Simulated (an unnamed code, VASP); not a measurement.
## One calculation of WS2, two programs

```xyz
3
Lattice="3.1238 0.0000 0.0000 -1.5619 2.7053 0.0000 0.0000 0.0000 27.5515" Properties=species:S:1:pos:R:3 pbc="T T T"
S     0.0000    1.8036   17.2392
S     0.0000    1.8036   20.4156
W     3.1238    0.0000   18.8444
```

Alike in both runs: task single point; functional PBEsol; dispersion D3(BJ); k mesh 12 × 12 × 1; occupations gaussian, width 0.04 eV; no spin polarisation.

```csv
,VASP,unnamed code
version,VASP 6.6.1,unnamed code
potentials or method,"VASP PAW PBE potentials, release 64 (S, W_sv), cutoff 400 eV","scalar-relativistic, plane waves, PAW"
valence electrons in the cell,26,26
```

```csv
,VASP,unnamed code,unnamed code less VASP
gap on the k mesh at the Fermi level (eV),1.92,1.92,0.000
least direct gap on the mesh (eV),2.08,2.08,-0.003
rms of the force components (eV/Å),0.269,0.273,+0.0049
```

VASP's potentials were made for PBE, not for PBEsol, and the unnamed code warns of the same on its side.

Neither program's run includes spin-orbit coupling.

How long it took:

- unnamed code: 7.5 s of wall time on 2 threads of an AMD EPYC 7R43 (Zen 3), started by `dft run input.yaml --threads 2 --pin off --max-ram 5120MiB --backend cpu --events-out ev --progress --plain --runs-dir out`.

Each run was timed once on a shared host, so it is rough. A time includes anything else that the run computed. The unnamed code was a development build. These times show the scale of the cost.
